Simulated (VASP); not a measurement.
# MgAl12 in VASP: a series of runs

Runs on MgAl12. Level: PBE. Tasks: single point.

All numbers are computed with VASP 6.6.1; they aren't measurements. Logs are shortened: lines on timing, memory, paths and dates and some standing lists are left out, and cuts for length are marked.

## (1) The cell of the first run

The cell holds a slab with vacuum, 13 atoms: a = 5.714 Å, b = 5.714 Å, c = 19.675 Å, α = 90.00°, β = 90.00°, γ = 90.00°.

## (2) Single point, PBE

The input, INCAR:

```
SYSTEM = MgAl12
ALGO = Normal
DIPOL = 0.5 0.5 0.327
EDIFF = 1E-7
ENCUT = 520
GGA = PE
IDIPOL = 3
ISIF = 2
ISMEAR = 0
LASPH = .True.
LCHARG = .False.
LDIPOL = .True.
LREAL = .False.
LWAVE = .False.
NBANDS = 31
NELM = 80
PREC = Accurate
SIGMA = 0.1
```

The input, KPOINTS:

```
k-points
0
Gamma
  5 5 1
  0 0 0
```

The input, POSCAR:

```
MgAl12
1.0
    5.7143028096      0.0000000000      0.0000000000
    0.0000000000      5.7143028096      0.0000000000
    0.0000000000      0.0000000000     19.6750228448
Al Mg
12 1
Direct
    0.2500000000      0.2500000000      0.2033034488
    0.2500000000      0.7500000000      0.2033034488
    0.7500000000      0.2500000000      0.2033034488
    0.7500000000      0.7500000000      0.2033034488
    0.0000000000      0.0000000000      0.3092772439
    0.0000000000      0.5000000000      0.3092772439
    0.5000000000      0.0000000000      0.3092772439
    0.5000000000      0.5000000000      0.3092772439
    0.2500000000      0.2500000000      0.4028488843
    0.2500000000      0.7500000000      0.4208555101
    0.7500000000      0.2500000000      0.4208555101
    0.7500000000      0.7500000000      0.4169875812
    0.2500000000      0.2500000000      0.5399953941
```

Potentials or basis: VASP PAW PBE potentials, release 64 (Al, Mg).

Launch:

```bash
> cat potpaw_PBE.64/Al/POTCAR potpaw_PBE.64/Mg/POTCAR > POTCAR
> mpirun -np 1 vasp_std > vasp.out
```

OUTCAR:

```text
SYSTEM = MgAl12
   EDIFF = 1E-7
   ENCUT = 520
   GGA = PE
   ISIF = 2
   ISMEAR = 0
   LASPH = .True.
   LREAL = .False.
   NELM = 80
   PREC = Accurate

 ion  position               nearest neighbor table
   1  0.250  0.250  0.203-   2 2.86   3 2.86   2 2.86   3 2.86   7 2.90   8 2.90   5 2.90   6 2.90

   2  0.250  0.750  0.203-   1 2.86   4 2.86   1 2.86   4 2.86   7 2.90   8 2.90   5 2.90   6 2.90

   3  0.750  0.250  0.203-   1 2.86   4 2.86   4 2.86   1 2.86   7 2.90   8 2.90   5 2.90   6 2.90

   4  0.750  0.750  0.203-   2 2.86   3 2.86   3 2.86   2 2.86   7 2.90   8 2.90   5 2.90   6 2.90

   5  0.000  0.000  0.309-   9 2.73   7 2.86   6 2.86   6 2.86   7 2.86   2 2.90   3 2.90   4 2.90
                             1 2.90  12 2.93  11 2.98  10 2.98
   6  0.000  0.500  0.309-   9 2.73   8 2.86   5 2.86   5 2.86   8 2.86   2 2.90   3 2.90   4 2.90
                             1 2.90  12 2.93  11 2.98  10 2.98
   7  0.500  0.000  0.309-   9 2.73   8 2.86   5 2.86   8 2.86   5 2.86   2 2.90   3 2.90   4 2.90
                             1 2.90  12 2.93  11 2.98  10 2.98
   8  0.500  0.500  0.309-   9 2.73   7 2.86   6 2.86   7 2.86   6 2.86   2 2.90   3 2.90   4 2.90
                             1 2.90  12 2.93  11 2.98  10 2.98
   9  0.250  0.250  0.403-  13 2.70   6 2.73   7 2.73   8 2.73   5 2.73  11 2.88  10 2.88  10 2.88
                            11 2.88
  10  0.250  0.750  0.421-  12 2.86  12 2.86   9 2.88   9 2.88   5 2.98   6 2.98   7 2.98   8 2.98

  11  0.750  0.250  0.421-  12 2.86  12 2.86   9 2.88   9 2.88   5 2.98   6 2.98   7 2.98   8 2.98

  12  0.750  0.750  0.417-  10 2.86  11 2.86  11 2.86  10 2.86   5 2.93   6 2.93   7 2.93   8 2.93

  13  0.250  0.250  0.540-   9 2.70

  LATTYP: Found a simple tetragonal cell.
 ALAT       =     5.7143028096
 C/A-ratio  =     3.4431186971

  Lattice vectors:

 A1 = (   5.7143028096,   0.0000000000,   0.0000000000)
 A2 = (   0.0000000000,   5.7143028096,   0.0000000000)
 A3 = (   0.0000000000,   0.0000000000,  19.6750228448)

Analysis of symmetry for initial positions (statically):
=====================================================================
 Subroutine PRICEL returns:
 Original cell was already a primitive cell.

 Routine SETGRP: Setting up the symmetry group for a
 simple tetragonal supercell.

 Subroutine GETGRP returns: Found  8 space group operations
 (whereof  2 operations were pure point group operations)
 out of a pool of 16 trial point group operations.

The static configuration has the point symmetry C_1h.
 The point group associated with its full space group is C_4v.

Analysis of symmetry for dynamics (positions and initial velocities):
=====================================================================
 Subroutine PRICEL returns:
 Original cell was already a primitive cell.

 Routine SETGRP: Setting up the symmetry group for a
 simple tetragonal supercell.

 Subroutine GETGRP returns: Found  8 space group operations
 (whereof  2 operations were pure point group operations)
 out of a pool of 16 trial point group operations.

The dynamic configuration has the point symmetry C_1h.
 The point group associated with its full space group is C_4v.

 Subroutine INISYM returns: Found  8 space group operations
 (whereof  2 operations are pure point group operations),
 and found     1 'primitive' translations

----------------------------------------------------------------------------------------

                                     Primitive cell

  volume of cell :     642.4536

  direct lattice vectors                    reciprocal lattice vectors
     5.714302810  0.000000000  0.000000000     0.174999476  0.000000000  0.000000000
     0.000000000  5.714302810  0.000000000     0.000000000  0.174999476  0.000000000
     0.000000000  0.000000000 19.675022845     0.000000000  0.000000000  0.050825862

  length of vectors
     5.714302810  5.714302810 19.675022845     0.174999476  0.174999476  0.050825862

  position of ions in fractional coordinates (direct lattice)
     0.250000000  0.250000000  0.203303449
     0.250000000  0.750000000  0.203303449
     0.750000000  0.250000000  0.203303449
     0.750000000  0.750000000  0.203303449
     0.000000000  0.000000000  0.309277244
     0.000000000  0.500000000  0.309277244
     0.500000000  0.000000000  0.309277244
     0.500000000  0.500000000  0.309277244
     0.250000000  0.250000000  0.402848884
     0.250000000  0.750000000  0.420855510
     0.750000000  0.250000000  0.420855510
     0.750000000  0.750000000  0.416987581
     0.250000000  0.250000000  0.539995394

  ion indices of the primitive-cell ions
   primitive index   ion index
                 1           1
                 2           2
                 3           3
                 4           4
                 5           5
                 6           6
                 7           7
                 8           8
                 9           9
                10          10
                11          11
                12          12
                13          13

----------------------------------------------------------------------------------------

 KPOINTS: k-points

Automatic generation of k-mesh.
 Grid dimensions read from file:
 generate k-points for:    5    5    1

 Generating k-lattice:

  Cartesian coordinates                     Fractional coordinates (reciprocal lattice)
     0.034999895  0.000000000  0.000000000     0.200000000  0.000000000  0.000000000
     0.000000000  0.034999895  0.000000000     0.000000000  0.200000000  0.000000000
     0.000000000  0.000000000  0.050825862     0.000000000  0.000000000  1.000000000

  Length of vectors
     0.034999895  0.034999895  0.050825862

  Shift w.r.t. Gamma in fractional coordinates (k-lattice)
     0.000000000  0.000000000  0.000000000

 Subroutine IBZKPT returns following result:
 ===========================================

 Found      6 irreducible k-points:

 Following reciprocal coordinates:
            Coordinates               Weight
  0.000000  0.000000  0.000000      1.000000
  0.200000  0.000000  0.000000      4.000000
  0.400000  0.000000  0.000000      4.000000
  0.200000  0.200000  0.000000      4.000000
  0.400000  0.200000  0.000000      8.000000
  0.400000  0.400000  0.000000      4.000000
   k-points           NKPTS =      6   k-points in BZ     NKDIM =      6   number of bands    NBANDS=     31
   number of dos      NEDOS =    301   number of ions     NIONS =     13
   total plane-waves  NPLWV = 264600
   dimension x,y,z NGX =    42 NGY =   42 NGZ =  150
   dimension x,y,z NGXF=    84 NGYF=   84 NGZF=  300
   ions per type =              12   1
   NGX,Y,Z   is equivalent  to a cutoff of  12.22, 12.22, 12.67 a.u.
   NGXF,Y,Z  is equivalent  to a cutoff of  24.44, 24.44, 25.35 a.u.
 SYSTEM =  MgAl12
   PREC   = accura    normal or accurate (medium, high low for compatibility)
   ISTART =      0    job   : 0-new  1-cont  2-samecut
   ICHARG =      2    charge: 1-file 2-atom 10-const
   ISPIN  =      1    spin polarized calculation?
   LNONCOLLINEAR =      F non collinear calculations
   LSORBIT =      F    spin-orbit coupling
   LASPH  =      T    aspherical Exc in radial PAW
   ENCUT  =  520.0 eV  38.22 Ry    6.18 a.u.  10.62 10.62 36.58*2*pi/ulx,y,z
   NELM   =     80;   NELMIN=  2; NELMDL= -5     # of ELM steps
   EDIFF  = 0.1E-06   stopping-criterion for ELM
   LREAL  =      F    real-space projection
   EDIFFG = 0.1E-05   stopping-criterion for IOM
   NSW    =      0    number of steps for IOM
   IBRION =     -1    ionic relax: 0-MD 1-quasi-New 2-CG
   NFREE  =      0    steps in history (QN), initial steepest desc. (CG)
   ISIF   =      2    stress and relaxation
   ISYM   =      2    0-nonsym 1-usesym 2-fastsym
   POTIM  = 0.5000    time-step for ionic-motion
   TEBEG  =    0.0;   TEEND  =   0.0 temperature during run
   PSTRESS=    0.0 pullay stress
   NELECT =      38.0000    total number of electrons
   NUPDOWN=      -1.0000    fix difference up-down
   EMIN   =  10.00;   EMAX   =-10.00  energy-range for DOS
   EFERMI =   0.00;   METHOD = LEGACY
   ISMEAR =     0;   SIGMA  =   0.10  broadening in eV -4-tet -1-fermi 0-gaus
   EFERMI_NEDOS =   21; number of points for ismear=-14 and -15
   IALGO  =     38    algorithm
   IMIX   =      4    mixing-type and parameters
     AMIX     =   0.40;   BMIX     =  1.00
     AMIX_MAG =   1.60;   BMIX_MAG =  1.00
  volume/ion in A,a.u.               =      49.42       333.50
  Fermi-wavevector in a.u.,A,eV,Ry     =   0.637855  1.205372  5.535657  0.406859
  Thomas-Fermi vector in A             =   1.703001
   LORBIT       =      0    0 simple, 1 ext, 2 COOP (PROOUT), +10 PAW based schemes
   GGA     = PE    functional components
   LHFCALC =     F    Hartree Fock is set to
   AEXX    =    0.0000 exact exchange contribution
   IVDW    =     0    specifies the selected vdW correction
   LEPSILON=     F    determine dielectric tensor
   LRPA    =     F    only Hartree local field effects (RPA)
 non-spin polarized calculation
 Gauss-broadening in eV      SIGMA  =   0.10
  energy-cutoff  :      520.00
  volume of cell :      642.45
 maximum number of plane-waves:     17320
   NGX = 21   NGY = 21   NGZ = 73

 dipolmoment           0.000000      0.000000      0.052598 electrons x Angstroem

 number of electron      37.9999999 magnetization

 dipolmoment           0.000000      0.000000     -0.152638 electrons x Angstroem

 Free energy of the ion-electron system (eV)
  ---------------------------------------------------
  ext. energy  EPLUGINS =         0.00000000
  ---------------------------------------------------
  free energy    TOTEN  =       -41.87412206 eV

  energy without entropy =      -41.86247729  energy(sigma->0) =      -41.86829968

 E-fermi :   0.0571     XC(G=0):  -4.6973

 val. band max:       -0.0215686029   @ k =   0.0000   0.0000   0.0000
 cond. band min:       0.1427168077   @ k =   0.4000   0.0000   0.0000
 fundamental gap:      0.1642854105
 Fermi energy:         0.0571148211

 k-point     1 :       0.0000    0.0000    0.0000
  band No.  band energies     occupation
      1     -10.1280      2.00000
      2      -8.0518      2.00000
      3      -5.8616      2.00000
      4      -5.6163      2.00000
      5      -5.6163      2.00000
      6      -5.6124      2.00000
[... 23 lines left out ...]
     30       2.3042      0.00000
     31       2.8896      0.00000

 k-point     2 :       0.2000    0.0000    0.0000
  band No.  band energies     occupation
      1      -9.9483      2.00000
      2      -7.8762      2.00000
      3      -7.2619      2.00000
      4      -5.5677      2.00000
      5      -5.4420      2.00000
      6      -5.2180      2.00000
[... 23 lines left out ...]
     30       2.6475      0.00000
     31       2.7644      0.00000

 k-point     3 :       0.4000    0.0000    0.0000
  band No.  band energies     occupation
      1      -9.4138      2.00000
      2      -8.5046      2.00000
      3      -7.3383      2.00000
      4      -6.4477      2.00000
      5      -5.0462      2.00000
      6      -4.9259      2.00000
[... 23 lines left out ...]
     30       2.9808      0.00000
     31       3.0011      0.00000

 k-point     4 :       0.2000    0.2000    0.0000
  band No.  band energies     occupation
      1      -9.7689      2.00000
      2      -7.7012      2.00000
      3      -7.1430      2.00000
      4      -7.0212      2.00000
      5      -5.0828      2.00000
      6      -5.0149      2.00000
[... 23 lines left out ...]
     30       2.9762      0.00000
     31       3.3022      0.00000

 k-point     5 :       0.4000    0.2000    0.0000
  band No.  band energies     occupation
      1      -9.2353      2.00000
      2      -8.3274      2.00000
      3      -7.1635      2.00000
      4      -6.5582      2.00000
      5      -6.2685      2.00000
      6      -5.6688      2.00000
[... 23 lines left out ...]
     30       3.0921      0.00000
     31       3.3994      0.00000

 k-point     6 :       0.4000    0.4000    0.0000
  band No.  band energies     occupation
      1      -8.7055      2.00000
      2      -7.8591      2.00000
      3      -7.7296      2.00000
      4      -6.8992      2.00000
      5      -6.6245      2.00000
      6      -5.7656      2.00000
[... 23 lines left out ...]
     30       2.8268      0.00000
     31       2.9828      0.00000

------------------------ aborting loop because EDIFF is reached ----------------------------------------

 vacuum level on the upper side and lower side of the slab       (xc-potential included)        -0.804         0.136

  FORCE on cell =-STRESS in cart. coord.  units (eV):
  Direction    XX          YY          ZZ          XY          YZ          ZX
  --------------------------------------------------------------------------------------
  -------------------------------------------------------------------------------------
  Total       -7.7860206     -7.7860206     -0.0188943      0.0000000      0.0000000      0.0000000
  in kB      -19.4171007    -19.4171007     -0.0471194      0.0000000      0.0000000      0.0000000
  external PRESSURE =     -12.9604403 kB  Pullay stress =       0.0000000 kB

 VOLUME and BASIS-vectors are now :
 -----------------------------------------------------------------------------
  energy-cutoff  :      520.00
  volume of cell :      642.45
      direct lattice vectors                 reciprocal lattice vectors
     5.714302810  0.000000000  0.000000000     0.174999476  0.000000000  0.000000000
     0.000000000  5.714302810  0.000000000     0.000000000  0.174999476  0.000000000
     0.000000000  0.000000000 19.675022845     0.000000000  0.000000000  0.050825862

 POSITION                                       TOTAL-FORCE (eV/Angst)
 -----------------------------------------------------------------------------------
      1.42858      1.42858      4.00000         0.000000      0.000000      0.105423
      1.42858      4.28573      4.00000         0.000000      0.000000      0.008325
      4.28573      1.42858      4.00000         0.000000      0.000000      0.008325
      4.28573      4.28573      4.00000         0.000000      0.000000     -0.124720
      0.00000      0.00000      6.08504        -0.198169     -0.198169     -0.002669
      0.00000      2.85715      6.08504        -0.198169      0.198169     -0.002669
      2.85715      0.00000      6.08504         0.198169     -0.198169     -0.002669
      2.85715      2.85715      6.08504         0.198169      0.198169     -0.002669
      1.42858      1.42858      7.92606         0.000000      0.000000      0.021396
      1.42858      4.28573      8.28034         0.000000      0.000000     -0.001861
      4.28573      1.42858      8.28034         0.000000     -0.000000     -0.001861
      4.28573      4.28573      8.20424         0.000000     -0.000000      0.011182
      1.42858      1.42858     10.62442         0.000000      0.000000     -0.015533
 -----------------------------------------------------------------------------------
    total drift:                               -0.000000     -0.000000      0.000072

  FREE ENERGIE OF THE ION-ELECTRON SYSTEM (eV)
  ---------------------------------------------------
  free  energy   TOTEN  =       -41.8741220633 eV

  energy  without entropy=      -41.8624772945  energy(sigma->0) =      -41.86829968

 vacuum level on the upper side and lower side of the slab         3.154         4.119
```

Wall time 7.8 min (1 thread of Intel Xeon 8259CL, shared host); peak memory 0.57 GiB.

What came out:

| Property | Result |
| --- | --- |
| Free energy | -41.8741 eV |
| Largest force | 0.280 eV/Å |
| Band gap on the k mesh | zero (bands 19 and 20 overlap by 0.81 eV) |

Forces in eV/Å, atoms in the order of the input:
```
Al   0.000  0.000  0.105
Al   0.000  0.000  0.008
Al   0.000  0.000  0.008
Al   0.000  0.000 -0.125
Al  -0.198 -0.198 -0.003
Al  -0.198  0.198 -0.003
Al   0.198 -0.198 -0.003
Al   0.198  0.198 -0.003
Al   0.000  0.000  0.021
Al   0.000  0.000 -0.002
Al   0.000  0.000 -0.002
Al   0.000  0.000  0.011
Mg   0.000  0.000 -0.016
```

Levels at points of the mesh, in eV from the Fermi level:
```tsv
k point	band 17	band 18	band 19	band 20	band 21	band 22
(0.00, 0.00, 0.00)	-0.82	-0.44	-0.39	-0.29	-0.29	-0.08
```

## (3) Single point, PBE

The input, INCAR:

```
SYSTEM = MgAl12
ALGO = Normal
DIPOL = 0.5 0.5 0.325
EDIFF = 1E-6
ENCUT = 520
GGA = PE
IDIPOL = 3
ISIF = 2
ISMEAR = 0
LASPH = .True.
LCHARG = .True.
LDIPOL = .True.
LELF = .True.
LREAL = .False.
LVACPOTAV = .True.
LVHAR = .True.
LWAVE = .False.
NBANDS = 31
NELM = 100
PREC = Accurate
SIGMA = 0.1
```

KPOINTS is that of step 2.

Changes to POSCAR since step 2:

```diff
@@ -16,6 +16,6 @@
     0.5000000000      0.5000000000      0.3092772439
-    0.2500000000      0.2500000000      0.4028488843
-    0.2500000000      0.7500000000      0.4208555101
-    0.7500000000      0.2500000000      0.4208555101
-    0.7500000000      0.7500000000      0.4169875812
-    0.2500000000      0.2500000000      0.5399953941
+    0.2445069345      0.2445069345      0.4140612755
+    0.2445069345      0.7554930655      0.4140612755
+    0.7554930655      0.2445069345      0.4140612755
+    0.7554930655      0.7554930655      0.4140612755
+    0.5000000000      0.5000000000      0.5148904574
```

Potentials or basis: VASP PAW PBE potentials, release 64 (Al, Mg).

Launch:

```bash
> cat potpaw_PBE.64/Al/POTCAR potpaw_PBE.64/Mg/POTCAR > POTCAR
> mpirun -np 1 vasp_std > vasp.out
```

Run time: 6.8 min. Hardware: 1 thread of Intel Xeon 8259CL, shared host; peak memory 0.58 GiB.

The run converged. Its results:

| Item | Value |
| --- | --- |
| Free energy | -42.4534 eV |
| Largest force | 0.208 eV/Å |
| Band gap on the k mesh | zero (bands 19 and 20 overlap by 0.74 eV) |

Forces on the atoms (eV/Å):
```
Al  -0.027 -0.027 -0.010
Al  -0.027  0.027 -0.010
Al   0.027 -0.027 -0.010
Al   0.027  0.027 -0.010
Al   0.000  0.000 -0.197
Al   0.000  0.000 -0.012
Al   0.000  0.000 -0.012
Al   0.000  0.000  0.208
Al  -0.010 -0.010  0.019
Al  -0.010  0.010  0.019
Al   0.010 -0.010  0.019
Al   0.010  0.010  0.019
Mg   0.000  0.000 -0.022
```

Levels at points of the mesh, in eV from the Fermi level:
```tsv
k point	band 17	band 18	band 19	band 20	band 21	band 22
(0.00, 0.00, 0.00)	-0.96	-0.74	-0.60	-0.27	-0.27	-0.27
```

The gap in the log of VASP goes by the Fermi energy; the results here count the filled bands.